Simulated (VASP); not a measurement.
# ZrBeAs (P1) in VASP: a series of runs, part 2 of 2

VASP 6.6.1. Earlier steps stand in the parts before.

## 4. Single point, LDA

INCAR

```
ALGO = Normal
EDIFF = 1E-6
ENCUT = 520
ISIF = 2
ISMEAR = 1
LASPH = True
LCHARG = True
LELF = True
LREAL = False
LVHAR = True
LWAVE = False
NBANDS = 28
NELM = 100
PREC = Accurate
SIGMA = 0.15
```

KPOINTS

```
k-points
0
Gamma
  4 4 2
```

POSCAR

```
ZrBeAs
1.0
    4.0173558700     -0.0252608800      0.0370478200
   -0.0252608800      3.9641465600     -0.0247767200
    0.0614561300     -0.0411012700      6.7222933900
As Zr Be
2 2 2
Direct
   -0.0845153493      0.4253008920      0.7957661709
    0.5370675099      1.1183753852      0.2164443604
    1.1090953809      0.6076540308      0.3720057966
    0.4592591684      0.9754202731      0.6435234098
   -0.0332340336     -0.0494631070     -0.0367016538
    0.4576764315      0.5869188469      0.0308510798
```

Potentials or basis: VASP PAW LDA potentials, release 64 (As, Zr_sv, Be).

Run with:

```sh
$ cat potpaw_LDA.64/As/POTCAR potpaw_LDA.64/Zr_sv/POTCAR potpaw_LDA.64/Be/POTCAR > POTCAR
$ mpirun -np 1 vasp_std > vasp.out
```

OUTCAR:

```text
EDIFF = 1E-6
   ENCUT = 520
   ISIF = 2
   ISMEAR = 1
   LASPH = True
   LREAL = False
   NELM = 100
   PREC = Accurate

 ion  position               nearest neighbor table
   1  0.915  0.425  0.796-   5 2.22   5 2.36   6 2.49   4 2.74   4 3.00   3 3.03   4 3.06   4 3.23

   2  0.537  0.118  0.216-   6 2.28   6 2.46   5 2.49   3 2.79   3 2.84   4 2.94   3 3.17   3 3.28

   3  0.109  0.608  0.372-   6 2.67   4 2.72   2 2.79   2 2.84   1 3.03   2 3.17   2 3.28   4 3.45
                             4 3.48
   4  0.459  0.975  0.644-   3 2.72   1 2.74   5 2.90   2 2.94   5 2.99   1 3.00   6 3.04   1 3.06
                             1 3.23   3 3.45   3 3.48
   5  0.967  0.951  0.963-   1 2.22   1 2.36   2 2.49   4 2.90   4 2.99
   6  0.458  0.587  0.031-   2 2.28   2 2.46   1 2.49   3 2.67   4 3.04

  LATTYP: Found a triclinic cell.
 ALAT       =     4.0176061080
 B/A-ratio  =     1.3959033561
 C/A-ratio  =     1.6733098684
 COS(alpha) =     0.0044012163
 COS(beta)  =     0.0184002652
 COS(gamma) =     0.7073928811

  Lattice vectors:

 A1 = (   4.0173558700,  -0.0252608800,   0.0370478200)
[... 180 lines left out ...]

 E-fermi :   7.1538     XC(G=0): -10.6899

 val. band max:        7.1502063980   @ k =   0.2500   0.5000   0.0000
 cond. band min:       7.1648148779   @ k =   0.2500  -0.0000   0.5000
 fundamental gap:      0.0146084798
 Fermi energy:         7.1538235118

 k-point     1 :       0.0000    0.0000    0.0000
  band No.  band energies     occupation
      1     -41.6117      2.00000
      2     -41.4443      2.00000
      3     -20.1938      2.00000
      4     -19.7672      2.00000
      5     -19.7613      2.00000
      6     -19.7049      2.00000
[... 609 lines left out ...]
     27      10.5689      0.00000
     28      10.8110      0.00000

------------------------ aborting loop because EDIFF is reached ----------------------------------------

  FORCE on cell =-STRESS in cart. coord.  units (eV):
  Direction    XX          YY          ZZ          XY          YZ          ZX
  --------------------------------------------------------------------------------------
  -------------------------------------------------------------------------------------
  Total       -9.6212424    -10.1444127     -3.6214570      2.6660936      2.9823574      2.7131448
  in kB     -144.0139544   -151.8449413    -54.2071727     39.9069753     44.6409168     40.6112539
  external PRESSURE =    -116.6886895 kB  Pullay stress =       0.0000000 kB

 VOLUME and BASIS-vectors are now :
 -----------------------------------------------------------------------------
  energy-cutoff  :      520.00
  volume of cell :      107.04
      direct lattice vectors                 reciprocal lattice vectors
     4.017355870 -0.025260880  0.037047820     0.248950731  0.001572233 -0.002266329
    -0.025260880  3.964146560 -0.024776720     0.001572233  0.252280677  0.001528114
     0.061456130 -0.041101270  6.722293390    -0.001366219  0.000921180  0.148776878

 POSITION                                       TOTAL-FORCE (eV/Angst)
 -----------------------------------------------------------------------------------
      3.71599      1.63012      5.37275         0.656490      1.179326     -1.157818
      2.16790      0.44679      1.47197         0.583885     -0.985569      0.966754
      0.44579      2.39078      2.48972        -1.739412     -0.712962     -0.545567
      1.85992      3.82866      4.31880         0.421280      0.375570      0.739878
      3.91903      3.70405      6.48784         0.159102     -0.652482      0.646673
      1.82572      2.31380      0.20980        -0.081345      0.796117     -0.649920
 -----------------------------------------------------------------------------------
    total drift:                               -0.000378     -0.000183      0.000090

  FREE ENERGIE OF THE ION-ELECTRON SYSTEM (eV)
  ---------------------------------------------------
  free  energy   TOTEN  =       -38.5405254448 eV

  energy  without entropy=      -38.5359029080  energy(sigma->0) =      -38.53898460
```

OSZICAR:

```text
N       E                     dE             d eps       ncg     rms          rms(c)
DAV:   1     0.264053295513E+03    0.26405E+03   -0.18375E+04  1120   0.125E+03
DAV:   2    -0.172736914821E+02   -0.28133E+03   -0.27503E+03  1280   0.325E+02
DAV:   3    -0.387993120779E+02   -0.21526E+02   -0.21160E+02  1852   0.689E+01
DAV:   4    -0.400968508507E+02   -0.12975E+01   -0.12903E+01  1600   0.153E+01
DAV:   5    -0.401319524396E+02   -0.35102E-01   -0.35082E-01  1612   0.224E+00    0.150E+01
DAV:   6    -0.388196599710E+02    0.13123E+01   -0.77889E+00  1404   0.103E+01    0.656E+00
DAV:   7    -0.385918888657E+02    0.22777E+00   -0.17835E+00  1448   0.537E+00    0.319E+00
DAV:   8    -0.385459198899E+02    0.45969E-01   -0.27891E-01  1492   0.278E+00    0.742E-01
DAV:   9    -0.385417711181E+02    0.41488E-02   -0.65133E-02  1472   0.138E+00    0.420E-01
DAV:  10    -0.385404867570E+02    0.12844E-02   -0.95985E-03  1432   0.682E-01    0.129E-01
DAV:  11    -0.385405284651E+02   -0.41708E-04   -0.10124E-03  1472   0.209E-01    0.460E-02
DAV:  12    -0.385405252710E+02    0.31941E-05   -0.57554E-05  1652   0.525E-02    0.167E-02
DAV:  13    -0.385405254448E+02   -0.17379E-06   -0.58295E-06  1384   0.150E-02
   1 F= -.38540525E+02 E0= -.38538985E+02  d E =-.462254E-02
```

Run time: 37 s. Hardware: 1 thread of Intel Xeon Platinum 8488C (Sapphire Rapids), shared host; peak memory 0.2 GiB.

Results:

| Quantity | Value |
| --- | --- |
| Free energy | -38.5405 eV |
| Pressure | -11.7 GPa |
| Largest force | 1.957 eV/Å |
| Band gap on the k mesh | zero (bands 19 and 20 overlap by 0.62 eV) |

Forces in eV/Å, atoms in the order of the input:
```
As   0.656  1.179 -1.158
As   0.584 -0.986  0.967
Zr  -1.739 -0.713 -0.546
Zr   0.421  0.376  0.740
Be   0.159 -0.652  0.647
Be  -0.081  0.796 -0.650
```

Caveat: the k points lie up to 0.47 Å⁻¹ apart, too coarse for converged energies and pressures of a metal; forces of over 1 eV/Å act on the atoms, so gaps and moduli don't describe the material at rest.

## 5. Summary

```csv
cell,gap on the mesh (eV),pressure (GPa),largest force (eV/Å)
"as given, atomic positions A",none,-11.8,2.10
"as given, atomic positions B",none,-13.3,1.67
"as given, atomic positions C",none,-11.7,1.96
```

Alike in all rows: task single point; level LDA; potentials or basis VASP PAW LDA potentials, release 64 (As, Zr_sv, Be); no spin polarisation; k mesh 4 × 4 × 2; cutoff (eV) 520; smearing methfessel-paxton 0.15 eV.

Caveats: all runs use coarse meshes; forces of over 1 eV/Å act on the atoms, so gaps and moduli don't describe the material at rest.

Absolute energies hang on the potentials; compare differences alone.
